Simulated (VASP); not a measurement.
F, 1 atom in the cell. The structure is cubic, space group Fm-3m (No. 225). Conventional cell: a = 3.412 Å, b = 3.412 Å, c = 3.412 Å, α = 90.00°, β = 90.00°, γ = 90.00°. F (site symmetry m-3m) has 12 F at 2.41 Å within 3.2 Å.  This cell differs from its parent crystal: volume scaled by 0.98.

| Quantity | Value |
| --- | --- |
| Program | VASP 6.6.1 |
| Task | single point |
| Functional | PBE |
| Potentials or basis | VASP PAW PBE potentials, release 64 (F) |
| Cutoff | 520 eV |
| k mesh | 16 × 16 × 16 |
| Occupations | fermi-dirac, width 0.05 eV |
| Spin | no spin polarisation |
| Dipole correction | no |
| Further INCAR settings | ALGO = Normal; EDIFF = 1e-06; NBANDS = 10 |

Potentials or basis: VASP PAW PBE potentials, release 64 (F).

The run is started by

```bash
$ cat potpaw_PBE.64/F/POTCAR > POTCAR
$ mpirun -np 1 vasp_std > vasp.out
```

Hardware: 1 thread of Intel Xeon 6975P-C, on a shared host.

Task: How long does it take, and how much memory?

Result: Run time: 16 s on 1 thread of Intel Xeon 6975P-C (shared host), peak memory 0.12 GiB. Counts: scf iterations 10, k points 145.
